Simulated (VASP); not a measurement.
Runs of VASP 6.6.1 on TiC. The structure is that of space group Fm-3m (No. 225), or close to it. The cells are those of the table. 

```tsv
cell	gap on the mesh (eV)	pressure (GPa)
a = 2.991 Å, angles 60.0°, 2 atoms	none	21.5
a = 3.094 Å, angles 60.0°, 2 atoms	none	-7.4
a = 3.054 Å, angles 60.0°, 2 atoms	none	(a)
a = 3.012 Å, angles 60.0°, 2 atoms	none	14.5
```

Alike in all rows: task single point; level r2SCAN; potentials or basis VASP PAW PBE potentials, release 64 (Ti_sv, C); no spin polarisation; k mesh 11 × 11 × 11; cutoff (eV) 660; smearing fermi-dirac 0.1 eV.

Task: Estimate the missing entries.

Result: (a) 2.5.

Caveats: the PAW data sets were made with another functional, which shifts forces and pressure a little; the cell stands under pressure (at least some runs); the cell stands under tension (at least some runs).

A gap of «none» marks levels without a gap at the run's occupations.

Timing: 4 timed runs behind this (r2SCAN single point; inputs of 2 atoms) needed 52 s to 3.3 min of wall time each, on one MPI rank of Intel Xeon (Emerald Rapids) or Intel Xeon 8481C. Launch command: `mpirun -np 1 vasp_std > vasp.out`. The hosts were shared, so the times are rough.
